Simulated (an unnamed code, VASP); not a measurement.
# One calculation of TiSi, two programs

The input INCAR:

```
PREC = Accurate ; ENCUT = 520
EDIFF = 1E-6 ; ISMEAR = 0
SIGMA = 0.15 ; LREAL = False
LASPH = True ; NELM = 60
ALGO = Normal ; ISIF = 2
LWAVE = False ; LCHARG = False
GGA = PS ; NBANDS = 15
```

KPOINTS

```
regular mesh
0
Gamma
  18 18 12
```

Contents of POSCAR:

```
TiSi
1.0
    1.8161780000     -2.1176240000      0.0000000000
    1.8161780000      2.1176240000      0.0000000000
    0.0000000000      0.0000000000      3.8609930100
Ti Si
1 1
Direct
    0.5000000000      0.5000000000      0.0000000000
    0.0000000000      0.0000000000      0.5000000000
```

Input for the unnamed code:

```yaml
crystal:
  lattice:
    - [1.816178, -2.117624, 0.0]
    - [1.816178, 2.117624, 0.0]
    - [0.0, 0.0, 3.86099301]
  atoms:
    - { symbol: Ti, position: [0.5, 0.5, 0.0] }
    - { symbol: Si, position: [0.0, 0.0, 0.5] }
basis:
  ecutwfc: 420
kpoints:
  mp_grid: { grid: [18, 18, 12] }
hamiltonian:
  xc: pbesol
scf:
  occupations: { method: gaussian, width: 0.15 }
output:
  forces: true
  stress: true
  eigenvalues: true
```

Change from the starting cell: strain +0.000 along x and y, +0.015 along z, atoms carried along.

Alike in both runs: task single point; functional PBEsol; k mesh 18 × 18 × 12; occupations gaussian, width 0.15 eV; no spin polarisation.

```csv
,VASP,unnamed code
version,VASP 6.6.1,unnamed code
potentials or method,"VASP PAW PBE potentials, release 64 (Ti_sv, Si)","scalar-relativistic, plane waves, PAW"
plane-wave cutoff (eV),520,420
valence electrons in the cell,16,16
```

The unnamed code gave:

| Property | Result |
| --- | --- |
| gap on the k mesh at the Fermi level (eV) | none |
| pressure (GPa) | -6.4 |
| traceless stress, the component that is largest in VASP (GPa) | -1.10 |

Estimate VASP's values.

gap on the k mesh at the Fermi level (eV): none; pressure (GPa): -6.4; traceless stress, the component that is largest in VASP (GPa): -1.04.

VASP's potentials were made for PBE, not for PBEsol. A gap of «none» marks a metal or a gap that the smearing closes. With one functional, cell and mesh, what is left measures potentials, basis and numerics.

Time and hardware:

|  | unnamed code | VASP |
| --- | --- | --- |
| wall time | 8.3 s | not given |
| run on | 1 thread | 1 core |
| processor | Intel Xeon 6975P-C (Granite Rapids) | Intel Xeon 6975P-C (Granite Rapids) |
| launch command | `dft run input.yaml --threads 1 --pin off --max-ram 2560MiB --backend cpu --events-out ev --progress --plain --runs-dir out` | `mpirun -np 1 vasp_std > vasp.out` |

Each time is that of a single run on a host shared with other jobs, which can slow it. A run may also have computed things that aren't shown. The unnamed code was a development build. These times show the scale of the cost.
